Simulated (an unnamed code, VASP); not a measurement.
# SnSe2: VASP beside the unnamed code

```
CELL_PARAMETERS angstrom
3.92533 0.00000 0.00000
-1.96266 3.39943 0.00000
0.00000 0.00000 5.95289
ATOMIC_POSITIONS crystal
Sn 0.00000 0.00000 0.00000
Se 0.33333 0.66667 0.25000
Se 0.66667 0.33333 0.75000
```

Change from the starting cell: strain +0.030 along x and y, -0.030 along z, atoms carried along.

Alike in both runs: task single point; functional PBE; k mesh 12 × 12 × 6; occupations gaussian, width 0.05 eV; no spin polarisation.

```csv
,VASP,unnamed code
version,VASP 6.6.1,unnamed code
potentials or method,"VASP PAW PBE potentials, release 64 (Sn_d, Se)","scalar-relativistic, plane waves, PAW"
plane-wave cutoff (eV),520,420
valence electrons in the cell,26,46
```

```csv
,VASP,unnamed code,unnamed code less VASP
gap on the k mesh at the Fermi level (eV),0.31,0.33,+0.011
least direct gap on the mesh (eV),0.31,0.33,+0.011
pressure (GPa),3.0,2.9,-0.07
"traceless stress, the component that is largest in VASP (GPa)",2.74,2.74,+0.006
rms of the force components (eV/Å),0.347,0.341,-0.0061
```

Atom by atom the forces differ by 0.006 eV/Å (rms over components). VASP's potentials hold 26 valence electrons a cell and the unnamed code's 46, so a difference there can come from the potentials and not from the codes.

Time and hardware:

|  | VASP | unnamed code |
| --- | --- | --- |
| wall time | not given | 7.9 s |
| run on | 1 core | 1 thread |
| processor | Intel Xeon Platinum 8488C (Sapphire Rapids) | Arm Neoverse V2 |
| launch command | `mpirun -np 1 vasp_std > vasp.out` | `dft run input.yaml --threads 1 --pin off --max-ram 2560MiB --backend cpu --events-out ev --progress --plain --runs-dir out` |

Each time is that of a single run on a host shared with other jobs, which can slow it. A run may also have computed things that aren't shown. The unnamed code was a development build.
